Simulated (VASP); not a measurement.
# Ho2O (P-62m) in VASP: relaxation of cell and atoms with PBE

Aim: the relaxation of cell and atoms of Ho2O with PBE.

Program: VASP 6.6.1. These are calculated values, not measurements. Logs are shortened: lines on timing, memory, paths and dates and some standing lists are left out, and cuts for length are marked.

## (1) The cell of the first run

The structure is hexagonal, space group P-62m (No. 189). Conventional cell: a = 5.226 Å, b = 5.226 Å, c = 4.835 Å, α = 90.00°, β = 90.00°, γ = 120.00°. Within 3.9 Å of Ho (site symmetry m2m) lie 8 Ho at 2.97 to 3.03 Å and 4 O at 2.98 Å. Within 3.9 Å of Ho (site symmetry -62m) lie 6 Ho at 2.97 Å and 6 O at 3.02 Å. Within 3.9 Å of O (site symmetry -6) lie 9 Ho at 2.98 to 3.02 Å and 3 O at 3.02 Å.

The cell was generated, and may not be a known phase.

## (2) Relaxation of cell and atoms, PBE

File INCAR:

```
  PREC = Accurate
  ENCUT = 600
  EDIFF = 1E-7
  ISMEAR = 0
  SIGMA = 0.2
  LREAL = False
  LASPH = True
  NELM = 200
  ALGO = Normal
  ISIF = 3
  LWAVE = False
  LCHARG = False
  GGA = PE
  IBRION = 2
  NSW = 36
  EDIFFG = -0.08
  GGA_COMPAT = False
  NELMIN = 4
  LMAXMIX = 6
```

File KPOINTS:

```
regular mesh
0
Gamma
  4 4 4
```

File POSCAR:

```
Ho2O
1.0
    5.2263734400      0.0000000000      0.0000000000
   -2.6131867200      4.5261721700      0.0000000000
    0.0000000000      0.0000000000      4.8351035400
Ho O
4 2
Direct
    0.6685105400      0.6685105400      0.0000000000
    0.0000000000      0.0000000000      0.5000000000
    0.0000000000      0.3314894600      0.0000000000
    0.3314894600      0.0000000000      0.0000000000
    0.3333333300      0.6666666700      0.5000000000
    0.6666666700      0.3333333300      0.5000000000
```

Potentials or basis: VASP PAW PBE potentials, release 64 (Ho_3, O), 4f in core.

Started as:

```sh
$ cat potpaw_PBE.64/Ho_3/POTCAR potpaw_PBE.64/O/POTCAR > POTCAR
$ mpirun -np 1 vasp_std > vasp.out
```

OUTCAR:

```text
PREC = Accurate
   ENCUT = 600
   EDIFF = 1E-7
   ISMEAR = 0
   LREAL = False
   LASPH = True
   NELM = 200
   ISIF = 3
   GGA = PE
   IBRION = 2
   NSW = 36
   EDIFFG = -0.08
   NELMIN = 4

 ion  position               nearest neighbor table
   1  0.669  0.669  0.000-   2 2.97   2 2.97   4 3.00   3 3.00   4 3.03   3 3.03   3 3.03   4 3.03

   2  0.000  0.000  0.500-   4 2.97   4 2.97   1 2.97   1 2.97   3 2.97   3 2.97
   3  0.000  0.331  0.000-   2 2.97   2 2.97   4 3.00   1 3.00   4 3.03   1 3.03   1 3.03   4 3.03

   4  0.331  0.000  0.000-   2 2.97   2 2.97   3 3.00   1 3.00   1 3.03   3 3.03   3 3.03   1 3.03

   5  0.333  0.667  0.500-
   6  0.667  0.333  0.500-

  LATTYP: Found a hexagonal cell.
 ALAT       =     5.2263734400
 C/A-ratio  =     0.9251354874

  Lattice vectors:

 A1 = (   5.2263734400,   0.0000000000,   0.0000000000)
 A2 = (  -2.6131867200,   4.5261721700,   0.0000000000)
 A3 = (   0.0000000000,   0.0000000000,   4.8351035400)

Analysis of symmetry for initial positions (statically):
=====================================================================
 Subroutine PRICEL returns:
 Original cell was already a primitive cell.

 Routine SETGRP: Setting up the symmetry group for a
 hexagonal supercell.

 Subroutine GETGRP returns: Found 12 space group operations
 (whereof 12 operations were pure point group operations)
 out of a pool of 24 trial point group operations.

The static configuration has the point symmetry D_3h.

Analysis of symmetry for dynamics (positions and initial velocities):
=====================================================================
 Subroutine PRICEL returns:
 Original cell was already a primitive cell.

 Routine SETGRP: Setting up the symmetry group for a
 hexagonal supercell.

 Subroutine GETGRP returns: Found 12 space group operations
 (whereof 12 operations were pure point group operations)
 out of a pool of 24 trial point group operations.

The dynamic configuration has the point symmetry D_3h.

 Subroutine INISYM returns: Found 12 space group operations
 (whereof 12 operations are pure point group operations),
 and found     1 'primitive' translations

----------------------------------------------------------------------------------------

                                     Primitive cell

  volume of cell :     114.3766

  direct lattice vectors                    reciprocal lattice vectors
     5.226373440  0.000000000  0.000000000     0.191337265  0.110468621  0.000000000
    -2.613186720  4.526172170  0.000000000     0.000000000  0.220937243  0.000000000
     0.000000000  0.000000000  4.835103540     0.000000000  0.000000000  0.206820804

  length of vectors
     5.226373440  5.226373441  4.835103540     0.220937243  0.220937243  0.206820804

  position of ions in fractional coordinates (direct lattice)
     0.668510540  0.668510540  0.000000000
     0.000000000  0.000000000  0.500000000
     1.000000000  0.331489460  0.000000000
     0.331489460  0.000000000  0.000000000
     0.333333330  0.666666670  0.500000000
     0.666666670  0.333333330  0.500000000

  ion indices of the primitive-cell ions
   primitive index   ion index
                 1           1
                 2           2
                 3           3
                 4           4
                 5           5
                 6           6

----------------------------------------------------------------------------------------

 KPOINTS: regular mesh

Automatic generation of k-mesh.
 Grid dimensions read from file:
 generate k-points for:    4    4    4

 Generating k-lattice:

  Cartesian coordinates                     Fractional coordinates (reciprocal lattice)
     0.047834316  0.027617155  0.000000000     0.250000000 -0.000000000  0.000000000
     0.000000000  0.055234311  0.000000000     0.000000000  0.250000000  0.000000000
     0.000000000  0.000000000  0.051705201     0.000000000  0.000000000  0.250000000

  Length of vectors
     0.055234311  0.055234311  0.051705201

  Shift w.r.t. Gamma in fractional coordinates (k-lattice)
     0.000000000  0.000000000  0.000000000

 Subroutine IBZKPT returns following result:
 ===========================================

 Found     12 irreducible k-points:

 Following reciprocal coordinates:
            Coordinates               Weight
  0.000000  0.000000  0.000000      1.000000
  0.250000 -0.000000  0.000000      6.000000
  0.500000 -0.000000  0.000000      3.000000
  0.250000  0.250000  0.000000      6.000000
  0.000000  0.000000  0.250000      2.000000
  0.250000 -0.000000  0.250000     12.000000
  0.500000 -0.000000  0.250000      6.000000
  0.250000  0.250000  0.250000     12.000000
  0.000000  0.000000  0.500000      1.000000
  0.250000 -0.000000  0.500000      6.000000
  0.500000 -0.000000  0.500000      3.000000
  0.250000  0.250000  0.500000      6.000000
   k-points           NKPTS =     12   k-points in BZ     NKDIM =     12   number of bands    NBANDS=     28
   number of dos      NEDOS =    301   number of ions     NIONS =      6
   total plane-waves  NPLWV =  70560
   dimension x,y,z NGX =    42 NGY =   42 NGZ =   40
   dimension x,y,z NGXF=    84 NGYF=   84 NGZF=   80
   ions per type =               4   2
   NGX,Y,Z   is equivalent  to a cutoff of  13.36, 13.36, 13.75 a.u.
   NGXF,Y,Z  is equivalent  to a cutoff of  26.72, 26.72, 27.51 a.u.
 SYSTEM =  unknown system
   PREC   = accura    normal or accurate (medium, high low for compatibility)
   ISTART =      0    job   : 0-new  1-cont  2-samecut
   ICHARG =      2    charge: 1-file 2-atom 10-const
   ISPIN  =      1    spin polarized calculation?
   LNONCOLLINEAR =      F non collinear calculations
   LSORBIT =      F    spin-orbit coupling
   LASPH  =      T    aspherical Exc in radial PAW
   ENCUT  =  600.0 eV  44.10 Ry    6.64 a.u.  10.44 10.44  9.66*2*pi/ulx,y,z
   NELM   =    200;   NELMIN=  4; NELMDL= -5     # of ELM steps
   EDIFF  = 0.1E-06   stopping-criterion for ELM
   LREAL  =      F    real-space projection
   EDIFFG = -.8E-01   stopping-criterion for IOM
   NSW    =     36    number of steps for IOM
   IBRION =      2    ionic relax: 0-MD 1-quasi-New 2-CG
   NFREE  =      1    steps in history (QN), initial steepest desc. (CG)
   ISIF   =      3    stress and relaxation
   ISYM   =      2    0-nonsym 1-usesym 2-fastsym
   POTIM  = 0.5000    time-step for ionic-motion
   TEBEG  =    0.0;   TEEND  =   0.0 temperature during run
   PSTRESS=    0.0 pullay stress
   NELECT =      48.0000    total number of electrons
   NUPDOWN=      -1.0000    fix difference up-down
   EMIN   =  10.00;   EMAX   =-10.00  energy-range for DOS
   EFERMI =   0.00;   METHOD = LEGACY
   ISMEAR =     0;   SIGMA  =   0.20  broadening in eV -4-tet -1-fermi 0-gaus
   EFERMI_NEDOS =   21; number of points for ismear=-14 and -15
   IALGO  =     38    algorithm
   IMIX   =      4    mixing-type and parameters
     AMIX     =   0.40;   BMIX     =  1.00
     AMIX_MAG =   1.60;   BMIX_MAG =  1.00
  volume/ion in A,a.u.               =      19.06       128.64
  Fermi-wavevector in a.u.,A,eV,Ry     =   1.225677  2.316194 20.439827  1.502285
  Thomas-Fermi vector in A             =   2.360706
   LORBIT       =      0    0 simple, 1 ext, 2 COOP (PROOUT), +10 PAW based schemes
   GGA     = PE    functional components
   LHFCALC =     F    Hartree Fock is set to
   AEXX    =    0.0000 exact exchange contribution
   IVDW    =     0    specifies the selected vdW correction
   LEPSILON=     F    determine dielectric tensor
   LRPA    =     F    only Hartree local field effects (RPA)
 conjugate gradient relaxation of ions
 non-spin polarized calculation
 Gauss-broadening in eV      SIGMA  =   0.20
  energy-cutoff  :      600.00
  volume of cell :      114.38
 maximum number of plane-waves:      3836
 NGX is ok and might be reduce to    42
   NGX = 21   NGY = 21   NGZ = 19

--------------------------------------- Ionic step        1  -------------------------------------------

 number of electron      48.0000001 magnetization

 Free energy of the ion-electron system (eV)
  ---------------------------------------------------
  ext. energy  EPLUGINS =         0.00000000
  ---------------------------------------------------
  free energy    TOTEN  =       -28.98922159 eV

  energy without entropy =      -28.90586911  energy(sigma->0) =      -28.94754535

------------------------ aborting loop because EDIFF is reached ----------------------------------------

  FORCE on cell =-STRESS in cart. coord.  units (eV):
  Direction    XX          YY          ZZ          XY          YZ          ZX
  --------------------------------------------------------------------------------------
  -------------------------------------------------------------------------------------
  Total        5.9011526      5.9011526     -2.7228115      0.0000000      0.0000000      0.0000000
  in kB       82.6628055     82.6628055    -38.1408949      0.0000000      0.0000000      0.0000000
  external PRESSURE =      42.3949053 kB  Pullay stress =       0.0000000 kB
[... 101 lines left out ...]
  FREE ENERGIE OF THE ION-ELECTRON SYSTEM (eV)
  ---------------------------------------------------
  free  energy   TOTEN  =       -31.1891219592 eV

  energy  without entropy=      -31.1028339736  energy(sigma->0) =      -31.14597797

 E-fermi :   3.1987     XC(G=0):  -9.7354

 val. band max:        3.1354503800   @ k =   0.2500  -0.0000   0.0000
 cond. band min:       3.2776910197   @ k =   0.2500   0.2500   0.2500
 fundamental gap:      0.1422406397
 Fermi energy:         3.1987453125

 k-point     1 :       0.0000    0.0000    0.0000
  band No.  band energies     occupation
      1     -22.0607      2.00000
      2     -22.0191      2.00000
      3     -22.0191      2.00000
      4     -21.7069      2.00000
      5     -21.5915      2.00000
      6     -21.5915      2.00000
[... 361 lines left out ...]
     27       3.9932      0.00000
     28       4.0628      0.00000

 E-fermi :   3.8662     XC(G=0): -10.1204

 val. band max:        3.8284682392   @ k =   0.2500   0.2500   0.5000
 cond. band min:       3.8874195770   @ k =   0.2500  -0.0000   0.2500
 fundamental gap:      0.0589513378
 Fermi energy:         3.8662364266

 k-point     1 :       0.0000    0.0000    0.0000
  band No.  band energies     occupation
      1     -21.5489      2.00000
      2     -21.0254      2.00000
      3     -21.0254      2.00000
      4     -20.8069      2.00000
      5     -20.7135      2.00000
      6     -20.7135      2.00000
[... 361 lines left out ...]
     27       4.5657      0.00000
     28       5.4508      0.00000

[... ionic steps 4 to 11 ...]

--------------------------------------- Ionic step       12  -------------------------------------------

 number of electron      47.9999989 magnetization

------------------------ aborting loop because EDIFF is reached ----------------------------------------

  FORCE on cell =-STRESS in cart. coord.  units (eV):
  Direction    XX          YY          ZZ          XY          YZ          ZX
  --------------------------------------------------------------------------------------
  -------------------------------------------------------------------------------------
  Total        0.2678712      0.2678712     -1.2800057      0.0000000      0.0000000      0.0000000
  in kB        3.6755376      3.6755376    -17.5633287      0.0000000      0.0000000      0.0000000
  external PRESSURE =      -3.4040845 kB  Pullay stress =       0.0000000 kB
[... 65 lines left out ...]
  energy  without entropy=      -37.3182428717  energy(sigma->0) =      -37.37075568

--------------------------------------- Ionic step       14  -------------------------------------------

 number of electron      47.9999994 magnetization

 Free energy of the ion-electron system (eV)
  ---------------------------------------------------
  ext. energy  EPLUGINS =         0.00000000
  ---------------------------------------------------
  free energy    TOTEN  =       -37.42777256 eV

  energy without entropy =      -37.32152376  energy(sigma->0) =      -37.37464816

 E-fermi :   4.6926     XC(G=0): -10.8114

 val. band max:        4.6603144042   @ k =   0.2500  -0.0000   0.5000
 cond. band min:       4.7003333739   @ k =   0.2500  -0.0000   0.0000
 fundamental gap:      0.0400189697
 Fermi energy:         4.6926027852

 k-point     1 :       0.0000    0.0000    0.0000
  band No.  band energies     occupation
      1     -20.7720      2.00000
      2     -19.8914      2.00000
      3     -19.8914      2.00000
      4     -19.4122      2.00000
      5     -19.4122      2.00000
      6     -19.3168      2.00000
[... 394 lines left out ...]
  FREE ENERGIE OF THE ION-ELECTRON SYSTEM (eV)
  ---------------------------------------------------
  free  energy   TOTEN  =       -37.4277725647 eV

  energy  without entropy=      -37.3215237576  energy(sigma->0) =      -37.37464816

 reached required accuracy - stopping structural energy minimisation
```

It took 14 min on 1 thread of Intel Xeon 6975P-C (Granite Rapids), shared host; peak memory 0.31 GiB.

What came out:

```
Free energy                           : -37.4278 eV
Relaxed volume                        : 19.34 Å³/atom
Relaxed cell                          : a = 6.602 Å, b = 6.602 Å, c = 3.073 Å, α = 90.00°, β = 90.00°, γ = 120.00°
Space group after relaxing (to 0.1 Å) : P6/mmm (No. 191)
Pressure after relaxing               : 0.1 GPa
Largest force after relaxing          : 0.052 eV/Å
Band gap on the k mesh                : zero (bands 24 and 25 overlap by 0.70 eV)
```

Forces in eV/Å, atoms in the order of the input:
```
Ho   0.026  0.045  0.000
Ho   0.000  0.000  0.000
Ho   0.026 -0.045  0.000
Ho  -0.052  0.000  0.000
O    0.000  0.000  0.000
O    0.000  0.000  0.000
```

Final structure:
```xyz
6
Lattice="6.6024 0.0000 0.0000 -3.3012 5.7178 0.0000 0.0000 0.0000 3.0732" Properties=species:S:1:pos:R:3 pbc="T T T"
Ho    1.6401    2.8408    0.0000
Ho    0.0000    0.0000    1.5366
Ho    4.9413    2.8770    0.0000
Ho    3.3221    0.0000    0.0000
O     0.0000    3.8119    1.5366
O     3.3012    1.9059    1.5366
```

Caveat: the highest band is partly filled, so the run has too few bands; a cell axis changed by over 15 % at a fixed basis, so the end point is rough; spin-orbit coupling is left out, which moves the levels of the heavy elements; the 4f electrons are frozen in the core, so they carry no moment and show no levels; the run has no spin polarisation; the relaxation stopped at a loose force limit of 0.08 eV/Å, so its end isn't a converged minimum. Spin polarisation is off, so any magnetic state and its effect on volume and gap are missing.

The gap in the log of VASP goes by the Fermi energy; the results here count the filled bands.